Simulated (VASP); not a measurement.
TaN:

```
Ta N
1.0
     0.00000    2.21132    2.21132
     2.21132    0.00000    2.21132
     2.21132    2.21132    0.00000
Ta N
1 1
Cartesian
  2.2113 2.2113 2.2113
  0.0000 0.0000 0.0000
```

```yaml
Program: VASP 6.6.1
Task: relaxation of cell and atoms
Functional: PBE
Dispersion: D3(BJ)
Potentials_or_basis: VASP PAW PBE potentials, release 64 (Ta_pv, N)
Cutoff: 600 eV
k_mesh: 8 × 8 × 8
Occupations: gaussian, width 0.1 eV
Spin: no spin polarisation
```

At the start: pressure -7.6 GPa; volume 10.81 Å³/atom.

Question: Where does the relaxation end?

Answer: Over 3 steps the energy falls by 5.9 meV/atom and the volume is 10.57 Å³/atom (-2.2 %); space group Fm-3m (No. 225, to 0.1 Å) before and after.

The path:
```tsv
step	energy change (eV)	largest force (eV/Å)	pressure (GPa)	volume (Å³)
1	0.0000	0.0000	-7.57	21.63
2	0.0528	0.0000	20.34	20.07
3	-0.0119	0.0000	-0.14	21.14
```

Final structure:
```yaml
crystal:
  lattice:
    - [0.00000, 2.19477, 2.19477]
    - [2.19477, 0.00000, 2.19477]
    - [2.19477, 2.19477, 0.00000]
  atoms:
    - { symbol: Ta, position: [0.50000, 0.50000, 0.50000] }
    - { symbol: N, position: [0.00000, 0.00000, 0.00000] }
```

Caveat: the highest band is partly filled, so the run has too few bands.

The PBE+D3(BJ) cell relaxation behind this (2 atoms in its input) took 29 s on one MPI rank of Intel Xeon 8481C. Launch command: `mpirun -np 1 vasp_std > vasp.out`. The host was shared with other jobs.
